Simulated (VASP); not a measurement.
# Zn2O (P-3m1) in VASP: single point with PBE

Aim: the single point of Zn2O with PBE.

All numbers are computed with VASP 6.6.1; they aren't measurements. Logs are shortened: lines on timing, memory, paths and dates and some standing lists are left out, and cuts for length are marked.

### Step 1. The cell of the first run

It takes space group P-3m1 (No. 164, trigonal). Conventional cell: a = 3.015 Å, b = 3.015 Å, c = 4.644 Å, α = 90.00°, β = 90.00°, γ = 120.00°. Zn (site symmetry 3m) has 3 O at 2.18 Å and 12 Zn at 2.67 to 3.15 Å within 3.2 Å. O (site symmetry -3m) has 6 Zn at 2.18 Å and 6 O at 3.02 Å within 3.1 Å.

### Step 2. Single point, PBE, collinear spin, ferromagnetic start

File INCAR:

```
SYSTEM = Zn2O
PREC = Accurate
ENCUT = 600
EDIFF = 1E-6
ISMEAR = 0
SIGMA = 0.1
LREAL = .False.
LASPH = .True.
NELM = 200
ALGO = Normal
ISIF = 2
LWAVE = .False.
LCHARG = .False.
ISPIN = 2
MAGMOM = 0 0 1
LORBIT = 11
GGA = PE
NBANDS = 26
GGA_COMPAT = .False.
```

File KPOINTS:

```
Automatic mesh
0
Gamma
  6 6 4
  0 0 0
```

File POSCAR:

```
Zn2O
1.0
    3.0152084722      0.0000000000      0.0000000000
   -1.5076042361      2.6112471346      0.0000000000
    0.0000000000      0.0000000000      4.6436259407
Zn O
2 1
Direct
    0.6666666667      0.3333333333      0.7177190949
    0.3333333333      0.6666666667      0.2822809051
    0.0000000000      0.0000000000      0.0000000000
```

Potentials or basis: VASP PAW PBE potentials, release 64 (Zn, O).

Started as:

```sh
$ cat potpaw_PBE.64/Zn/POTCAR potpaw_PBE.64/O/POTCAR > POTCAR
$ mpirun -np 1 vasp_std > vasp.out
```

OUTCAR:

```text
SYSTEM = Zn2O
   PREC = Accurate
   ENCUT = 600
   EDIFF = 1E-6
   ISMEAR = 0
   LREAL = .False.
   LASPH = .True.
   NELM = 200
   ISIF = 2
   ISPIN = 2
   LORBIT = 11
   GGA = PE

 ion  position               nearest neighbor table
   1  0.667  0.333  0.718-   3 2.18   3 2.18   3 2.18   2 2.67   2 2.67   2 2.67
   2  0.333  0.667  0.282-   3 2.18   3 2.18   3 2.18   1 2.67   1 2.67   1 2.67
   3  0.000  0.000  0.000-   1 2.18   2 2.18   2 2.18   1 2.18   1 2.18   2 2.18

  LATTYP: Found a hexagonal cell.
 ALAT       =     3.0152084722
 C/A-ratio  =     1.5400679533

  Lattice vectors:

 A1 = (   3.0152084722,   0.0000000000,   0.0000000000)
 A2 = (  -1.5076042361,   2.6112471346,   0.0000000000)
 A3 = (   0.0000000000,   0.0000000000,   4.6436259407)

Analysis of symmetry for initial positions (statically):
=====================================================================
 Subroutine PRICEL returns:
 Original cell was already a primitive cell.

 Routine SETGRP: Setting up the symmetry group for a
 hexagonal supercell.

 Subroutine GETGRP returns: Found 12 space group operations
 (whereof 12 operations were pure point group operations)
 out of a pool of 24 trial point group operations.

The static configuration has the point symmetry D_3d.

Analysis of symmetry for dynamics (positions and initial velocities):
=====================================================================
 Subroutine PRICEL returns:
 Original cell was already a primitive cell.

 Routine SETGRP: Setting up the symmetry group for a
 hexagonal supercell.

 Subroutine GETGRP returns: Found 12 space group operations
 (whereof 12 operations were pure point group operations)
 out of a pool of 24 trial point group operations.

The dynamic configuration has the point symmetry D_3d.

Analysis of structural, dynamic, and magnetic symmetry:
=====================================================================
 Subroutine PRICEL returns:
 Original cell was already a primitive cell.

 Routine SETGRP: Setting up the symmetry group for a
 hexagonal supercell.

 Subroutine GETGRP returns: Found 12 space group operations
 (whereof 12 operations were pure point group operations)
 out of a pool of 24 trial point group operations.

The overall configuration has the point symmetry D_3d.

 Subroutine INISYM returns: Found 12 space group operations
 (whereof 12 operations are pure point group operations),
 and found     1 'primitive' translations

----------------------------------------------------------------------------------------

                                     Primitive cell

  volume of cell :      36.5614

  direct lattice vectors                    reciprocal lattice vectors
     3.015208472  0.000000000  0.000000000     0.331652026  0.191479387  0.000000000
    -1.507604236  2.611247135  0.000000000     0.000000000  0.382958774  0.000000000
     0.000000000  0.000000000  4.643625941     0.000000000  0.000000000  0.215348956

  length of vectors
     3.015208472  3.015208472  4.643625941     0.382958774  0.382958774  0.215348956

  position of ions in fractional coordinates (direct lattice)
     0.666666667  0.333333333  0.717719095
     0.333333333  0.666666667  0.282280905
     0.000000000  0.000000000  0.000000000

  ion indices of the primitive-cell ions
   primitive index   ion index
                 1           1
                 2           2
                 3           3

----------------------------------------------------------------------------------------

 KPOINTS: Automatic mesh

Automatic generation of k-mesh.
 Grid dimensions read from file:
 generate k-points for:    6    6    4

 Generating k-lattice:

  Cartesian coordinates                     Fractional coordinates (reciprocal lattice)
     0.055275338  0.031913231  0.000000000     0.166666667  0.000000000  0.000000000
     0.000000000  0.063826462  0.000000000     0.000000000  0.166666667  0.000000000
     0.000000000  0.000000000  0.053837239     0.000000000  0.000000000  0.250000000

  Length of vectors
     0.063826462  0.063826462  0.053837239

  Shift w.r.t. Gamma in fractional coordinates (k-lattice)
     0.000000000  0.000000000  0.000000000

 Subroutine IBZKPT returns following result:
 ===========================================

 Found     24 irreducible k-points:

 Following reciprocal coordinates:
            Coordinates               Weight
  0.000000  0.000000  0.000000      1.000000
  0.166667 -0.000000  0.000000      6.000000
  0.333333  0.000000  0.000000      6.000000
  0.500000 -0.000000  0.000000      3.000000
  0.166667  0.166667  0.000000      6.000000
  0.333333  0.166667  0.000000     12.000000
[... 16 lines left out ...]
  0.333333  0.166667  0.500000     12.000000
  0.333333  0.333333  0.500000      2.000000
   k-points           NKPTS =     24   k-points in BZ     NKDIM =     24   number of bands    NBANDS=     26
   number of dos      NEDOS =    301   number of ions     NIONS =      3
   total plane-waves  NPLWV =  23040
   dimension x,y,z NGX =    24 NGY =   24 NGZ =   40
   dimension x,y,z NGXF=    48 NGYF=   48 NGZF=   80
   ions per type =               2   1
   NGX,Y,Z   is equivalent  to a cutoff of  13.23, 13.23, 14.32 a.u.
   NGXF,Y,Z  is equivalent  to a cutoff of  26.47, 26.47, 28.64 a.u.
 SYSTEM =  Zn2O
   PREC   = accura    normal or accurate (medium, high low for compatibility)
   ISTART =      0    job   : 0-new  1-cont  2-samecut
   ICHARG =      2    charge: 1-file 2-atom 10-const
   ISPIN  =      2    spin polarized calculation?
   LNONCOLLINEAR =      F non collinear calculations
   LSORBIT =      F    spin-orbit coupling
   LASPH  =      T    aspherical Exc in radial PAW
   ENCUT  =  600.0 eV  44.10 Ry    6.64 a.u.   6.02  6.02  9.27*2*pi/ulx,y,z
   NELM   =    200;   NELMIN=  2; NELMDL= -5     # of ELM steps
   EDIFF  = 0.1E-05   stopping-criterion for ELM
   LREAL  =      F    real-space projection
   EDIFFG = 0.1E-04   stopping-criterion for IOM
   NSW    =      0    number of steps for IOM
   IBRION =     -1    ionic relax: 0-MD 1-quasi-New 2-CG
   NFREE  =      0    steps in history (QN), initial steepest desc. (CG)
   ISIF   =      2    stress and relaxation
   ISYM   =      2    0-nonsym 1-usesym 2-fastsym
   POTIM  = 0.5000    time-step for ionic-motion
   TEBEG  =    0.0;   TEEND  =   0.0 temperature during run
   PSTRESS=    0.0 pullay stress
   NELECT =      30.0000    total number of electrons
   NUPDOWN=      -1.0000    fix difference up-down
   EMIN   =  10.00;   EMAX   =-10.00  energy-range for DOS
   EFERMI =   0.00;   METHOD = LEGACY
   ISMEAR =     0;   SIGMA  =   0.10  broadening in eV -4-tet -1-fermi 0-gaus
   EFERMI_NEDOS =   21; number of points for ismear=-14 and -15
   IALGO  =     38    algorithm
   IMIX   =      4    mixing-type and parameters
     AMIX     =   0.40;   BMIX     =  1.00
     AMIX_MAG =   1.60;   BMIX_MAG =  1.00
  volume/ion in A,a.u.               =      12.19        82.24
  Fermi-wavevector in a.u.,A,eV,Ry     =   1.532643  2.896276 31.960020  2.348995
  Thomas-Fermi vector in A             =   2.639821
   LORBIT       =     11    0 simple, 1 ext, 2 COOP (PROOUT), +10 PAW based schemes
   GGA     = PE    functional components
   LHFCALC =     F    Hartree Fock is set to
   AEXX    =    0.0000 exact exchange contribution
   IVDW    =     0    specifies the selected vdW correction
   LEPSILON=     F    determine dielectric tensor
   LRPA    =     F    only Hartree local field effects (RPA)
 spin polarized calculation
 Gauss-broadening in eV      SIGMA  =   0.10
  energy-cutoff  :      600.00
  volume of cell :       36.56
 maximum number of plane-waves:      1248
   NGX = 13   NGY = 13   NGZ = 19

 number of electron      30.0000004 magnetization      -0.0000421

 number of electron      30.0000004 magnetization       0.0000029

 Free energy of the ion-electron system (eV)
  ---------------------------------------------------
  ext. energy  EPLUGINS =         0.00000000
  ---------------------------------------------------
  free energy    TOTEN  =        -9.46735101 eV

  energy without entropy =       -9.46734898  energy(sigma->0) =       -9.46734999

 E-fermi :   3.4908     XC(G=0): -11.7028

 val. band max:        3.2172845555   @ k =   0.3333   0.3333   0.5000
 cond. band min:       3.7691250488   @ k =   0.5000  -0.0000   0.2500
 fundamental gap:      0.5518404933
 Fermi energy:         3.4907944281

 spin component 1

 k-point     1 :       0.0000    0.0000    0.0000
  band No.  band energies     occupation
      1     -16.0534      1.00000
      2      -4.8026      1.00000
      3      -3.8611      1.00000
      4      -3.8611      1.00000
      5      -3.7395      1.00000
      6      -3.6859      1.00000
[... 18 lines left out ...]
     25      22.9751      0.00000
     26      23.0618      0.00000

 k-point     2 :       0.1667   -0.0000    0.0000
  band No.  band energies     occupation
      1     -15.8629      1.00000
      2      -4.5642      1.00000
      3      -4.3633      1.00000
      4      -3.8630      1.00000
      5      -3.8269      1.00000
      6      -3.7505      1.00000
[... 18 lines left out ...]
     25      21.7642      0.00000
     26      22.8679      0.00000

 k-point     3 :       0.3333    0.0000    0.0000
  band No.  band energies     occupation
      1     -15.4518      1.00000
      2      -4.7538      1.00000
      3      -4.2791      1.00000
      4      -4.0303      1.00000
      5      -4.0245      1.00000
      6      -3.7950      1.00000
[... 572 lines left out ...]
 k-point    23 :       0.3333    0.1667    0.5000
  band No.  band energies     occupation
      1     -15.2247      1.00000
      2      -4.6022      1.00000
      3      -4.2762      1.00000
      4      -4.1337      1.00000
      5      -3.7965      1.00000
      6      -3.7149      1.00000
[... 18 lines left out ...]
     25      21.0682      0.00000
     26      24.9972      0.00000

 k-point    24 :       0.3333    0.3333    0.5000
  band No.  band energies     occupation
      1     -15.1184      1.00000
      2      -4.4466      1.00000
      3      -4.4466      1.00000
      4      -4.1958      1.00000
      5      -3.8895      1.00000
      6      -3.6367      1.00000
[... 18 lines left out ...]
     25      23.2768      0.00000
     26      23.9396      0.00000
 Fermi energy:         3.4907944281

 spin component 2

 k-point     1 :       0.0000    0.0000    0.0000
  band No.  band energies     occupation
      1     -16.0534      1.00000
      2      -4.8026      1.00000
      3      -3.8611      1.00000
      4      -3.8611      1.00000
      5      -3.7395      1.00000
      6      -3.6859      1.00000
[... 18 lines left out ...]
     25      22.9454      0.00000
     26      22.9543      0.00000

 k-point     2 :       0.1667   -0.0000    0.0000
  band No.  band energies     occupation
      1     -15.8628      1.00000
      2      -4.5642      1.00000
      3      -4.3633      1.00000
      4      -3.8630      1.00000
      5      -3.8269      1.00000
      6      -3.7505      1.00000
[... 18 lines left out ...]
     25      21.7642      0.00000
     26      22.8679      0.00000

 k-point     3 :       0.3333    0.0000    0.0000
  band No.  band energies     occupation
      1     -15.4517      1.00000
      2      -4.7538      1.00000
      3      -4.2791      1.00000
      4      -4.0303      1.00000
      5      -4.0245      1.00000
      6      -3.7950      1.00000
[... 572 lines left out ...]
 k-point    23 :       0.3333    0.1667    0.5000
  band No.  band energies     occupation
      1     -15.2246      1.00000
      2      -4.6022      1.00000
      3      -4.2762      1.00000
      4      -4.1337      1.00000
      5      -3.7965      1.00000
      6      -3.7149      1.00000
[... 18 lines left out ...]
     25      21.0682      0.00000
     26      24.9972      0.00000

 k-point    24 :       0.3333    0.3333    0.5000
  band No.  band energies     occupation
      1     -15.1184      1.00000
      2      -4.4466      1.00000
      3      -4.4466      1.00000
      4      -4.1957      1.00000
      5      -3.8895      1.00000
      6      -3.6367      1.00000
[... 18 lines left out ...]
     25      23.2768      0.00000
     26      23.9396      0.00000

------------------------ aborting loop because EDIFF is reached ----------------------------------------

  FORCE on cell =-STRESS in cart. coord.  units (eV):
  Direction    XX          YY          ZZ          XY          YZ          ZX
  --------------------------------------------------------------------------------------
  -------------------------------------------------------------------------------------
  Total        0.1011768      0.1011768     -0.0874601      0.0000000      0.0000000      0.0000000
  in kB        4.4337289      4.4337289     -3.8326405      0.0000000      0.0000000      0.0000000
  external PRESSURE =       1.6782724 kB  Pullay stress =       0.0000000 kB

 VOLUME and BASIS-vectors are now :
 -----------------------------------------------------------------------------
  energy-cutoff  :      600.00
  volume of cell :       36.56
      direct lattice vectors                 reciprocal lattice vectors
     3.015208472  0.000000000  0.000000000     0.331652026  0.191479387  0.000000000
    -1.507604236  2.611247135  0.000000000     0.000000000  0.382958774  0.000000000
     0.000000000  0.000000000  4.643625941     0.000000000  0.000000000  0.215348956

 POSITION                                       TOTAL-FORCE (eV/Angst)
 -----------------------------------------------------------------------------------
      1.50760      0.87042      3.33282         0.000000     -0.000000     -0.018439
     -0.00000      1.74083      1.31081        -0.000000      0.000000      0.018439
      0.00000      0.00000      0.00000        -0.000000      0.000000      0.000000
 -----------------------------------------------------------------------------------
    total drift:                                0.000000     -0.000000      0.000000

  FREE ENERGIE OF THE ION-ELECTRON SYSTEM (eV)
  ---------------------------------------------------
  free  energy   TOTEN  =        -9.4673510078 eV

  energy  without entropy=       -9.4673489815  energy(sigma->0) =       -9.46734999

 total charge

# of ion       s       p       d       tot
------------------------------------------
    1        0.526   0.379   9.797  10.702
    2        0.526   0.379   9.797  10.702
    3        1.569   3.389   0.000   4.959
--------------------------------------------------
tot          2.620   4.147  19.595  26.362

 magnetization (x)

# of ion       s       p       d       tot
------------------------------------------
    1       -0.000  -0.000   0.000  -0.000
    2       -0.000  -0.000   0.000  -0.000
    3        0.000  -0.000   0.000  -0.000
--------------------------------------------------
tot         -0.000  -0.000   0.000  -0.000
```

It took 47 s on 1 thread of Intel Xeon (Emerald Rapids), shared host; peak memory 0.19 GiB.

What came out:

| Item | Value |
| --- | --- |
| Free energy | -9.4674 eV |
| Pressure | 0.2 GPa |
| Largest force | 0.018 eV/Å |
| Band gap on the k mesh | zero (filled and empty bands overlap) |
| Net moment | 0.00 μB per cell |
| Valence electrons inside the program's atomic spheres | Zn 10.70; O 4.96 |

Forces on the atoms (eV/Å):
```
Zn   0.000  0.000 -0.018
Zn   0.000  0.000  0.018
O    0.000  0.000  0.000
```

Levels at points of the mesh, in eV from the Fermi level:
Spin up:
```csv
k point,band 13,band 14,band 15,band 16,band 17,band 18
"(0.00, 0.00, 0.00)",-5.33,-2.36,-2.36,3.21,4.33,11.30
"(0.50, 0.00, 0.00)",-4.08,-3.22,-0.85,-0.30,3.64,7.97
"(0.00, 0.00, 0.50)",-2.43,-2.43,-2.40,-0.74,9.29,10.68
"(0.50, 0.00, 0.50)",-4.91,-2.93,-2.02,1.65,3.82,6.23
```
Spin down:
```
           k point  band 11  band 12  band 13  band 14  band 15  band 16  band 17  band 18  band 19  band 20
(0.00, 0.00, 0.00)    -6.78    -6.78    -5.33    -2.36    -2.36     3.21     4.33    11.30    11.30    15.50
(0.50, 0.00, 0.00)    -6.53    -5.78    -4.08    -3.22    -0.85    -0.30     3.64     7.97     8.07     8.88
(0.00, 0.00, 0.50)    -6.65    -6.65    -2.43    -2.43    -2.40    -0.74     9.29    10.68    12.96    12.96
(0.50, 0.00, 0.50)    -6.52    -6.12    -4.91    -2.93    -2.02     1.65     3.82     6.23     7.81    10.00
```

Caveat: the k points lie up to 0.40 Å⁻¹ apart, too coarse for converged energies and pressures of a metal.

The gap in the log of VASP goes by the Fermi energy; the results here count the filled bands.